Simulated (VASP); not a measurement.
Hg, 1 atom in the cell. It takes space group P6/mmm (No. 191, hexagonal). The conventional cell has a = 2.802 Å, b = 2.802 Å, c = 2.705 Å, α = 90.00°, β = 90.00°, γ = 120.00°. Hg (site symmetry 6/mmm) has 8 Hg at 2.71 to 2.80 Å within 3.6 Å. 

* Program: VASP 6.6.1
* Task: single point
* Functional: PBE
* Potentials or basis: VASP PAW PBE potentials, release 64 (Hg)
* Cutoff: 520 eV
* k mesh: 16 × 16 × 14
* Occupations: fermi-dirac, width 0.05 eV
* Spin: no spin polarisation
* Dipole correction: no
* Further INCAR settings: ALGO = Normal; EDIFF = 1e-06; NBANDS = 12

Potentials or basis: VASP PAW PBE potentials, release 64 (Hg).

Command:

```console
$ cat potpaw_PBE.64/Hg/POTCAR > POTCAR
$ mpirun -np 1 vasp_std > vasp.out
```

Hardware: 1 thread of Intel(R) Xeon(R) Platinum 8275CL CPU @ 3.00GHz (Skylake/Cascade Lake), on a shared host.

Estimate the wall time of this run.

Run time: 37 s on 1 thread of Intel(R) Xeon(R) Platinum 8275CL CPU @ 3.00GHz (Skylake/Cascade Lake) (shared host), peak memory 0.17 GiB. Counts: scf iterations 11, k points 240.
